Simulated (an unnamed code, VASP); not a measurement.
One calculation of Ge, two programs

```
CELL_PARAMETERS angstrom
6.40776 0.00000 0.00000
-3.20388 5.54928 0.00000
0.00000 0.00000 5.47767
ATOMIC_POSITIONS crystal
Ge 0.76400 0.28765 0.59769
Ge 0.71235 0.47635 0.26436
Ge 0.52365 0.23600 0.93102
Ge 0.28765 0.76400 0.40231
Ge 0.47635 0.71235 0.73564
Ge 0.23600 0.52365 0.06898
Ge 0.87097 0.00000 0.66667
Ge 0.00000 0.87097 0.33333
Ge 0.12903 0.12903 0.00000
```

Alike in both runs: task single point; functional PBE; k mesh 3 × 3 × 4; occupations gaussian, width 0.1 eV; no spin polarisation.

```csv
,VASP,unnamed code
version,VASP 6.6.1,unnamed code
potentials or method,"VASP PAW PBE potentials, release 64 (Ge_d)","scalar-relativistic, plane waves, PAW"
plane-wave cutoff (eV),520,420
valence electrons in the cell,126,126
```

The unnamed code gave:

```
gap on the k mesh at the Fermi level (eV)                     : none
pressure (GPa)                                                : 15.7
traceless stress, the component that is largest in VASP (GPa) : 3.09
rms of the force components (eV/Å)                            : 0.532
```

Q: Estimate VASP's values.

A: gap on the k mesh at the Fermi level (eV): none; pressure (GPa): 15.6; traceless stress, the component that is largest in VASP (GPa): 3.08; rms of the force components (eV/Å): 0.531.

Atom by atom the forces differ by 0.003 eV/Å (rms over components). A gap of «none» marks a metal or a gap that the smearing closes.

The k mesh is coarse, so the values compare programs but aren't converged.

Time and hardware:

- unnamed code: 13 s of wall time on 1 thread of an Arm Neoverse V1, started by `dft run input.yaml --threads 1 --pin off --max-ram 2560MiB --backend cpu --events-out ev --progress --plain --runs-dir out`.

Each time is that of a single run on a shared host, so it is rough. A run may also have computed things that aren't shown. The unnamed code was a development build. These times show the scale of the cost.
